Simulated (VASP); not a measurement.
# MoS2 (R-3m) in VASP: single point with PBE

Aim: the single point of MoS2 with PBE.

Program: VASP 6.6.1. These are calculated values, not measurements. Logs are shortened: lines on timing, memory, paths and dates and some standing lists are left out, and cuts for length are marked.

**1. The cell of the first run**

It takes space group R-3m (No. 166, trigonal). Conventional cell: a = 3.193 Å, b = 3.193 Å, c = 20.294 Å, α = 90.00°, β = 90.00°, γ = 120.00°. Within 3.2 Å of Mo (site symmetry -3m) lie 6 S at 2.43 Å and 6 Mo at 3.19 Å. Within 3.2 Å of S (site symmetry 3m) lie 3 Mo at 2.43 Å and 6 S at 3.19 Å.

**2. Single point, PBE**

INCAR

```
ALGO     = Normal         # electronic algorithm
EDIFF    = 1E-7           # SCF threshold, eV
ENCUT    = 520            # plane-wave cutoff, eV
GGA      = PE             # functional
ISIF     = 2              # what is computed and relaxed
ISMEAR   = 0              # smearing method
LASPH    = True           # aspherical terms in the spheres
LCHARG   = False          # write CHGCAR
LREAL    = False          # projectors in reciprocal space
LWAVE    = False          # write WAVECAR
NBANDS   = 20             # bands
NELM     = 60             # most SCF steps
PREC     = Accurate       # precision mode
SIGMA    = 0.1            # smearing width, eV
```

KPOINTS

```
k-points
0
Gamma
  18 18 18
```

POSCAR

```
MoS2
1.0
    1.5966360134      0.9218182321      6.7645352447
   -1.5966360134      0.9218182321      6.7645352447
    0.0000000000     -1.8436364643      6.7645352447
Mo S
1 2
Direct
    0.0000000000      0.0000000000      0.0000000000
    0.7446966847      0.7446966847      0.7446966847
    0.2553033153      0.2553033153      0.2553033153
```

Potentials or basis: VASP PAW PBE potentials, release 64 (Mo_sv, S).

Command:

```
$ cat potpaw_PBE.64/Mo_sv/POTCAR potpaw_PBE.64/S/POTCAR > POTCAR
$ mpirun -np 1 vasp_std > vasp.out
```

OUTCAR:

```text
EDIFF = 1E-7
   ENCUT = 520
   GGA = PE
   ISIF = 2
   ISMEAR = 0
   LASPH = True
   LREAL = False
   NELM = 60
   PREC = Accurate

 ion  position               nearest neighbor table
   1  0.000  0.000  0.000-   2 2.43   2 2.43   3 2.43   3 2.43   2 2.43   3 2.43
   2  0.745  0.745  0.745-   1 2.43   1 2.43   1 2.43
   3  0.255  0.255  0.255-   1 2.43   1 2.43   1 2.43

  LATTYP: Found a trigonal (rhomboedric) cell.
 ALAT       =     7.0112718168
 COS(alpha) =     0.8962834102

  Lattice vectors:

 A1 = (   1.5966360134,   0.9218182321,   6.7645352447)
 A2 = (  -1.5966360134,   0.9218182321,   6.7645352447)
 A3 = (   0.0000000000,  -1.8436364643,   6.7645352447)

Analysis of symmetry for initial positions (statically):
=====================================================================
 Subroutine PRICEL returns:
 Original cell was already a primitive cell.

 Routine SETGRP: Setting up the symmetry group for a
 trigonal (rhombohedral) supercell.

 Subroutine GETGRP returns: Found 12 space group operations
 (whereof 12 operations were pure point group operations)
 out of a pool of 12 trial point group operations.

The static configuration has the point symmetry D_3d.

Analysis of symmetry for dynamics (positions and initial velocities):
=====================================================================
 Subroutine PRICEL returns:
 Original cell was already a primitive cell.

 Routine SETGRP: Setting up the symmetry group for a
 trigonal (rhombohedral) supercell.

 Subroutine GETGRP returns: Found 12 space group operations
 (whereof 12 operations were pure point group operations)
 out of a pool of 12 trial point group operations.

The dynamic configuration has the point symmetry D_3d.

 Subroutine INISYM returns: Found 12 space group operations
 (whereof 12 operations are pure point group operations),
 and found     1 'primitive' translations

----------------------------------------------------------------------------------------

                                     Primitive cell

  volume of cell :      59.7366

  direct lattice vectors                    reciprocal lattice vectors
     1.596636013  0.921818232  6.764535245     0.313158413  0.180802094  0.049276605
[... 82 lines left out ...]
   ISPIN  =      1    spin polarized calculation?
   LNONCOLLINEAR =      F non collinear calculations
   LSORBIT =      F    spin-orbit coupling
   LASPH  =      T    aspherical Exc in radial PAW
   ENCUT  =  520.0 eV  38.22 Ry    6.18 a.u.  13.04 13.04 13.04*2*pi/ulx,y,z
   NELM   =     60;   NELMIN=  2; NELMDL= -5     # of ELM steps
   EDIFF  = 0.1E-06   stopping-criterion for ELM
   LREAL  =      F    real-space projection
   EDIFFG = 0.1E-05   stopping-criterion for IOM
   NSW    =      0    number of steps for IOM
   IBRION =     -1    ionic relax: 0-MD 1-quasi-New 2-CG
   NFREE  =      0    steps in history (QN), initial steepest desc. (CG)
   ISIF   =      2    stress and relaxation
   ISYM   =      2    0-nonsym 1-usesym 2-fastsym
   POTIM  = 0.5000    time-step for ionic-motion
   TEBEG  =    0.0;   TEEND  =   0.0 temperature during run
   PSTRESS=    0.0 pullay stress
   NELECT =      26.0000    total number of electrons
   NUPDOWN=      -1.0000    fix difference up-down
   EMIN   =  10.00;   EMAX   =-10.00  energy-range for DOS
   EFERMI =   0.00;   METHOD = LEGACY
   ISMEAR =     0;   SIGMA  =   0.10  broadening in eV -4-tet -1-fermi 0-gaus
   EFERMI_NEDOS =   21; number of points for ismear=-14 and -15
   IALGO  =     38    algorithm
   IMIX   =      4    mixing-type and parameters
     AMIX     =   0.40;   BMIX     =  1.00
     AMIX_MAG =   1.60;   BMIX_MAG =  1.00
  volume/ion in A,a.u.               =      19.91       134.37
  Fermi-wavevector in a.u.,A,eV,Ry     =   1.240659  2.344506 20.942564  1.539235
  Thomas-Fermi vector in A             =   2.375090
   LORBIT       =      0    0 simple, 1 ext, 2 COOP (PROOUT), +10 PAW based schemes
   GGA     = PE    functional components
   LHFCALC =     F    Hartree Fock is set to
   AEXX    =    0.0000 exact exchange contribution
   IVDW    =     0    specifies the selected vdW correction
   LEPSILON=     F    determine dielectric tensor
   LRPA    =     F    only Hartree local field effects (RPA)
 non-spin polarized calculation
 Gauss-broadening in eV      SIGMA  =   0.10
  energy-cutoff  :      520.00
  volume of cell :       59.74
 maximum number of plane-waves:      1625
 NGX is ok and might be reduce to    54

 number of electron      26.0000002 magnetization

 Free energy of the ion-electron system (eV)
  ---------------------------------------------------
  ext. energy  EPLUGINS =         0.00000000
  ---------------------------------------------------
  free energy    TOTEN  =       -21.02949005 eV

  energy without entropy =      -21.02392686  energy(sigma->0) =      -21.02670845

 E-fermi :   6.3877     XC(G=0): -10.1020

 val. band max:        6.3874423262   @ k =   0.5000   0.3333   0.1667
 cond. band min:       6.3880113220   @ k =   0.4444   0.3889   0.3889
 fundamental gap:      0.0005689958
 Fermi energy:         6.3877155148

 k-point     1 :       0.0000    0.0000    0.0000
  band No.  band energies     occupation
      1     -55.4363      2.00000
      2     -29.4746      2.00000
      3     -29.4141      2.00000
      4     -29.4141      2.00000
      5      -8.4401      2.00000
      6      -7.1972      2.00000
[... 541 lines left out ...]
     19      14.0134      0.00000
     20      14.6351      0.00000

 [... further k-points ...]

------------------------ aborting loop because EDIFF is reached ----------------------------------------

  FORCE on cell =-STRESS in cart. coord.  units (eV):
  Direction    XX          YY          ZZ          XY          YZ          ZX
  --------------------------------------------------------------------------------------
  -------------------------------------------------------------------------------------
  Total       -0.0315923     -0.0315923     -0.0400960      0.0000000      0.0000000      0.0000000
  in kB       -0.8473268     -0.8473268     -1.0754038      0.0000000      0.0000000      0.0000000
  external PRESSURE =      -0.9233525 kB  Pullay stress =       0.0000000 kB

 VOLUME and BASIS-vectors are now :
 -----------------------------------------------------------------------------
  energy-cutoff  :      520.00
  volume of cell :       59.74
      direct lattice vectors                 reciprocal lattice vectors
     1.596636013  0.921818232  6.764535245     0.313158413  0.180802094  0.049276605
    -1.596636013  0.921818232  6.764535245    -0.313158413  0.180802094  0.049276605
     0.000000000 -1.843636464  6.764535245     0.000000000 -0.361604188  0.049276605

 POSITION                                       TOTAL-FORCE (eV/Angst)
 -----------------------------------------------------------------------------------
      0.00000      0.00000      0.00000         0.000000      0.000000      0.000000
      0.00000     -0.00000     15.11258         0.000000      0.000000     -0.008249
      0.00000     -0.00000      5.18102         0.000000     -0.000000      0.008249
 -----------------------------------------------------------------------------------
    total drift:                                0.000000     -0.000000      0.000000

  FREE ENERGIE OF THE ION-ELECTRON SYSTEM (eV)
  ---------------------------------------------------
  free  energy   TOTEN  =       -21.0294900460 eV

  energy  without entropy=      -21.0239268577  energy(sigma->0) =      -21.02670845
```

stdout:

```text
POSCAR found type information on POSCAR MoS
 POSCAR found :  2 types and       3 ions
 scaLAPACK will be used
 LDA part: xc-table for (Slater+PW92), standard interpolation
 POSCAR, INCAR and KPOINTS ok, starting setup
 FFT: planning ... GRIDC
 FFT: planning ... GRID_SOFT
 FFT: planning ... GRID
 WAVECAR not read
 entering main loop
```

It took 68 min on 1 thread of Intel Xeon Platinum 8375C at 2.90GHz (Ice Lake), shared host; peak memory 0.87 GiB.

What came out:

* Free energy: -21.0295 eV
* Pressure: -0.1 GPa
* Largest force: 0.008 eV/Å
* Band gap on the k mesh: zero (bands 13 and 14 overlap by 0.66 eV)

Forces on the atoms (eV/Å):
```
Mo   0.000  0.000  0.000
S    0.000  0.000 -0.008
S    0.000  0.000  0.008
```
